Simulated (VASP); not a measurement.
# BeTe6 (Im-3) in VASP: single point with PBE

Aim: the single point of BeTe6 with PBE.

All numbers are computed with VASP 6.6.1; they aren't measurements. Logs are shortened: lines on timing, memory, paths and dates and some standing lists are left out, and cuts for length are marked.

### 1 The cell of the first run

Symmetry: Im-3, No. 204, cubic system. The conventional cell has a = 8.683 Å, b = 8.683 Å, c = 8.683 Å, α = 90.00°, β = 90.00°, γ = 90.00°. Te (site symmetry mm2) has 5 Te at 2.85 to 3.25 Å within 3.8 Å.

The cell was generated, and may not be a known phase.

### 2 Single point, PBE

Input file INCAR:

```
PREC = Accurate ; ENCUT = 600
EDIFF = 1E-6 ; ISMEAR = 0
SIGMA = 0.2 ; LREAL = F
LASPH = T ; NELM = 120
ALGO = Normal ; ISIF = 2
LWAVE = F ; LCHARG = F
GGA = PE ; NBANDS = 28
GGA_COMPAT = F
```

Input file KPOINTS:

```
regular mesh
0
Gamma
  3 3 3
```

Input file POSCAR:

```
BeTe6
1.0
   -4.3415545460      4.3415545460      4.3415545460
    4.3415545460     -4.3415545460      4.3415545460
    4.3415545460      4.3415545460     -4.3415545460
Be Te
1 6
Direct
    0.0000000000      0.0000000000      0.0000000000
    0.5000000000      0.3357597372      0.8357597372
    0.5000000000      0.6642402628      0.1642402628
    0.8357597372      0.5000000000      0.3357597372
    0.1642402628      0.5000000000      0.6642402628
    0.3357597372      0.8357597372      0.5000000000
    0.6642402628      0.1642402628      0.5000000000
```

Potentials or basis: VASP PAW PBE potentials, release 64 (Be, Te).

Started as:

```sh
$ cat potpaw_PBE.64/Be/POTCAR potpaw_PBE.64/Te/POTCAR > POTCAR
$ mpirun -np 1 vasp_std > vasp.out
```

OUTCAR:

```text
PREC = Accurate
   ENCUT = 600
   EDIFF = 1E-6
   ISMEAR = 0
   LREAL = F
   LASPH = T
   NELM = 120
   ISIF = 2
   GGA = PE

 ion  position               nearest neighbor table
   1  0.000  0.000  0.000-
   2  0.500  0.336  0.836-   3 2.85   4 3.25   5 3.25   7 3.25   6 3.25
   3  0.500  0.664  0.164-   2 2.85   4 3.25   6 3.25   7 3.25   5 3.25
   4  0.836  0.500  0.336-   5 2.85   3 3.25   6 3.25   7 3.25   2 3.25
   5  0.164  0.500  0.664-   4 2.85   3 3.25   2 3.25   6 3.25   7 3.25
   6  0.336  0.836  0.500-   7 2.85   3 3.25   5 3.25   2 3.25   4 3.25
   7  0.664  0.164  0.500-   6 2.85   4 3.25   5 3.25   2 3.25   3 3.25

  LATTYP: Found a body centered cubic cell.
 ALAT       =     8.6831090920

  Lattice vectors:

 A1 = (  -4.3415545460,   4.3415545460,   4.3415545460)
 A2 = (   4.3415545460,  -4.3415545460,   4.3415545460)
 A3 = (   4.3415545460,   4.3415545460,  -4.3415545460)

Analysis of symmetry for initial positions (statically):
=====================================================================
 Subroutine PRICEL returns:
 Original cell was already a primitive cell.

 Routine SETGRP: Setting up the symmetry group for a
 body centered cubic supercell.

 Subroutine GETGRP returns: Found 24 space group operations
 (whereof 24 operations were pure point group operations)
 out of a pool of 48 trial point group operations.

The static configuration has the point symmetry T_h .

Analysis of symmetry for dynamics (positions and initial velocities):
=====================================================================
 Subroutine PRICEL returns:
 Original cell was already a primitive cell.

 Routine SETGRP: Setting up the symmetry group for a
 body centered cubic supercell.

 Subroutine GETGRP returns: Found 24 space group operations
 (whereof 24 operations were pure point group operations)
 out of a pool of 48 trial point group operations.

The dynamic configuration has the point symmetry T_h .

 Subroutine INISYM returns: Found 24 space group operations
 (whereof 24 operations are pure point group operations),
 and found     1 'primitive' translations

----------------------------------------------------------------------------------------

                                     Primitive cell

  volume of cell :     327.3375

  direct lattice vectors                    reciprocal lattice vectors
    -4.341554546  4.341554546  4.341554546     0.000000000  0.115166122  0.115166122
     4.341554546 -4.341554546  4.341554546     0.115166122  0.000000000  0.115166122
     4.341554546  4.341554546 -4.341554546     0.115166122  0.115166122  0.000000000

  length of vectors
     7.519793058  7.519793058  7.519793058     0.162869491  0.162869491  0.162869491

  position of ions in fractional coordinates (direct lattice)
     0.000000000  0.000000000  0.000000000
     0.500000000  0.335759737  0.835759737
     0.500000000  0.664240263  0.164240263
     0.835759737  0.500000000  0.335759737
     0.164240263  0.500000000  0.664240263
     0.335759737  0.835759737  0.500000000
     0.664240263  0.164240263  0.500000000

  ion indices of the primitive-cell ions
   primitive index   ion index
                 1           1
                 2           2
                 3           3
                 4           4
                 5           5
                 6           6
                 7           7

----------------------------------------------------------------------------------------

 KPOINTS: regular mesh

Automatic generation of k-mesh.
 Grid dimensions read from file:
 generate k-points for:    3    3    3

 Generating k-lattice:

  Cartesian coordinates                     Fractional coordinates (reciprocal lattice)
     0.000000000  0.038388707  0.038388707     0.333333333  0.000000000  0.000000000
     0.038388707  0.000000000  0.038388707     0.000000000  0.333333333  0.000000000
     0.038388707  0.038388707  0.000000000     0.000000000  0.000000000  0.333333333

  Length of vectors
     0.054289830  0.054289830  0.054289830

  Shift w.r.t. Gamma in fractional coordinates (k-lattice)
     0.000000000  0.000000000  0.000000000

 Subroutine IBZKPT returns following result:
 ===========================================

 Found      4 irreducible k-points:

 Following reciprocal coordinates:
            Coordinates               Weight
  0.000000  0.000000  0.000000      1.000000
  0.333333  0.000000  0.000000     12.000000
  0.333333  0.333333  0.000000      8.000000
 -0.333333  0.333333  0.333333      6.000000
   k-points           NKPTS =      4   k-points in BZ     NKDIM =      4   number of bands    NBANDS=     28
   number of dos      NEDOS =    301   number of ions     NIONS =      7
   total plane-waves  NPLWV = 216000
   dimension x,y,z NGX =    60 NGY =   60 NGZ =   60
   dimension x,y,z NGXF=   120 NGYF=  120 NGZF=  120
   ions per type =               1   6
   NGX,Y,Z   is equivalent  to a cutoff of  13.26, 13.26, 13.26 a.u.
   NGXF,Y,Z  is equivalent  to a cutoff of  26.53, 26.53, 26.53 a.u.
 SYSTEM =  unknown system
   PREC   = accura    normal or accurate (medium, high low for compatibility)
   ISTART =      0    job   : 0-new  1-cont  2-samecut
   ICHARG =      2    charge: 1-file 2-atom 10-const
   ISPIN  =      1    spin polarized calculation?
   LNONCOLLINEAR =      F non collinear calculations
   LSORBIT =      F    spin-orbit coupling
   LASPH  =      T    aspherical Exc in radial PAW
   ENCUT  =  600.0 eV  44.10 Ry    6.64 a.u.  15.02 15.02 15.02*2*pi/ulx,y,z
   NELM   =    120;   NELMIN=  2; NELMDL= -5     # of ELM steps
   EDIFF  = 0.1E-05   stopping-criterion for ELM
   LREAL  =      F    real-space projection
   EDIFFG = 0.1E-04   stopping-criterion for IOM
   NSW    =      0    number of steps for IOM
   IBRION =     -1    ionic relax: 0-MD 1-quasi-New 2-CG
   NFREE  =      0    steps in history (QN), initial steepest desc. (CG)
   ISIF   =      2    stress and relaxation
   ISYM   =      2    0-nonsym 1-usesym 2-fastsym
   POTIM  = 0.5000    time-step for ionic-motion
   TEBEG  =    0.0;   TEEND  =   0.0 temperature during run
   PSTRESS=    0.0 pullay stress
   NELECT =      38.0000    total number of electrons
   NUPDOWN=      -1.0000    fix difference up-down
   EMIN   =  10.00;   EMAX   =-10.00  energy-range for DOS
   EFERMI =   0.00;   METHOD = LEGACY
   ISMEAR =     0;   SIGMA  =   0.20  broadening in eV -4-tet -1-fermi 0-gaus
   EFERMI_NEDOS =   21; number of points for ismear=-14 and -15
   IALGO  =     38    algorithm
   IMIX   =      4    mixing-type and parameters
     AMIX     =   0.40;   BMIX     =  1.00
     AMIX_MAG =   1.60;   BMIX_MAG =  1.00
  volume/ion in A,a.u.               =      46.76       315.57
  Fermi-wavevector in a.u.,A,eV,Ry     =   0.798615  1.509163  8.677603  0.637786
  Thomas-Fermi vector in A             =   1.905560
   LORBIT       =      0    0 simple, 1 ext, 2 COOP (PROOUT), +10 PAW based schemes
   GGA     = PE    functional components
   LHFCALC =     F    Hartree Fock is set to
   AEXX    =    0.0000 exact exchange contribution
   IVDW    =     0    specifies the selected vdW correction
   LEPSILON=     F    determine dielectric tensor
   LRPA    =     F    only Hartree local field effects (RPA)
 non-spin polarized calculation
 Gauss-broadening in eV      SIGMA  =   0.20
  energy-cutoff  :      600.00
  volume of cell :      327.34
 maximum number of plane-waves:     10954
   NGX = 31   NGY = 31   NGZ = 31

 number of electron      37.9999999 magnetization

 Free energy of the ion-electron system (eV)
  ---------------------------------------------------
  ext. energy  EPLUGINS =         0.00000000
  ---------------------------------------------------
  free energy    TOTEN  =       -17.19910754 eV

  energy without entropy =      -17.10407015  energy(sigma->0) =      -17.15158885

 E-fermi :   2.1271     XC(G=0):  -7.1576

 val. band max:        2.0245744214   @ k =   0.3333   0.0000   0.0000
 cond. band min:       2.3095600954   @ k =   0.3333   0.3333   0.0000
 fundamental gap:      0.2849856739
 Fermi energy:         2.1270906029

 k-point     1 :       0.0000    0.0000    0.0000
  band No.  band energies     occupation
      1     -10.8016      2.00000
      2      -9.1033      2.00000
      3      -9.1033      2.00000
      4      -8.0302      2.00000
      5      -8.0302      2.00000
      6      -8.0302      2.00000
[... 20 lines left out ...]
     27       5.3891      0.00000
     28       5.3891      0.00000

 k-point     2 :       0.3333    0.0000    0.0000
  band No.  band energies     occupation
      1     -10.5665      2.00000
      2      -9.7517      2.00000
      3      -9.2780      2.00000
      4      -8.0371      2.00000
      5      -7.6285      2.00000
      6      -7.5077      2.00000
[... 20 lines left out ...]
     27       4.8036      0.00000
     28       5.1509      0.00000

 k-point     3 :       0.3333    0.3333    0.0000
  band No.  band energies     occupation
      1     -10.1953      2.00000
      2     -10.1953      2.00000
      3      -9.4605      2.00000
      4      -7.6814      2.00000
      5      -7.6814      2.00000
      6      -7.3961      2.00000
[... 20 lines left out ...]
     27       4.8128      0.00000
     28       4.8128      0.00000

 k-point     4 :      -0.3333    0.3333    0.3333
  band No.  band energies     occupation
      1     -10.4285      2.00000
      2     -10.1064      2.00000
      3      -8.7907      2.00000
      4      -8.0458      2.00000
      5      -8.0452      2.00000
      6      -7.4963      2.00000
[... 20 lines left out ...]
     27       5.1128      0.00000
     28       5.3525      0.00000

------------------------ aborting loop because EDIFF is reached ----------------------------------------

  FORCE on cell =-STRESS in cart. coord.  units (eV):
  Direction    XX          YY          ZZ          XY          YZ          ZX
  --------------------------------------------------------------------------------------
  -------------------------------------------------------------------------------------
  Total        0.6031531      0.6031531      0.6031531     -0.0000000      0.0000000     -0.0000000
  in kB        2.9521766      2.9521766      2.9521766     -0.0000000      0.0000000     -0.0000000
  external PRESSURE =       2.9521766 kB  Pullay stress =       0.0000000 kB

 VOLUME and BASIS-vectors are now :
 -----------------------------------------------------------------------------
  energy-cutoff  :      600.00
  volume of cell :      327.34
      direct lattice vectors                 reciprocal lattice vectors
    -4.341554546  4.341554546  4.341554546     0.000000000  0.115166122  0.115166122
     4.341554546 -4.341554546  4.341554546     0.115166122  0.000000000  0.115166122
     4.341554546  4.341554546 -4.341554546     0.115166122  0.115166122  0.000000000

 POSITION                                       TOTAL-FORCE (eV/Angst)
 -----------------------------------------------------------------------------------
      0.00000      0.00000      0.00000         0.000000      0.000000      0.000000
      2.91544      4.34155      0.00000         0.032933      0.000000      0.000000
      1.42612      0.00000      4.34155        -0.032933      0.000000      0.000000
      0.00000      2.91544      4.34155         0.000000      0.032933      0.000000
      4.34155      1.42612      0.00000         0.000000     -0.032933      0.000000
      4.34155      0.00000      2.91544        -0.000000     -0.000000      0.032933
      0.00000      4.34155      1.42612        -0.000000     -0.000000     -0.032933
 -----------------------------------------------------------------------------------
    total drift:                                0.000000     -0.000000     -0.000000

  FREE ENERGIE OF THE ION-ELECTRON SYSTEM (eV)
  ---------------------------------------------------
  free  energy   TOTEN  =       -17.1991075429 eV

  energy  without entropy=      -17.1040701514  energy(sigma->0) =      -17.15158885
```

Run time: 45 s. Hardware: 1 thread of Intel Xeon 8481C, shared host; peak memory 0.49 GiB.

What came out:

```
Free energy            : -17.1991 eV
Pressure               : 0.3 GPa
Largest force          : 0.033 eV/Å
Band gap on the k mesh : 0.28 eV (least direct gap 0.32 eV)
```

Forces in eV/Å, atoms in the order of the input:
```
Be   0.000  0.000  0.000
Te   0.033  0.000  0.000
Te  -0.033  0.000  0.000
Te   0.000  0.033  0.000
Te   0.000 -0.033  0.000
Te   0.000  0.000  0.033
Te   0.000  0.000 -0.033
```

Caveat: spin-orbit coupling is left out, which moves the levels of the heavy elements; an odd mesh through Γ misses points on the zone boundary, where band edges can lie.
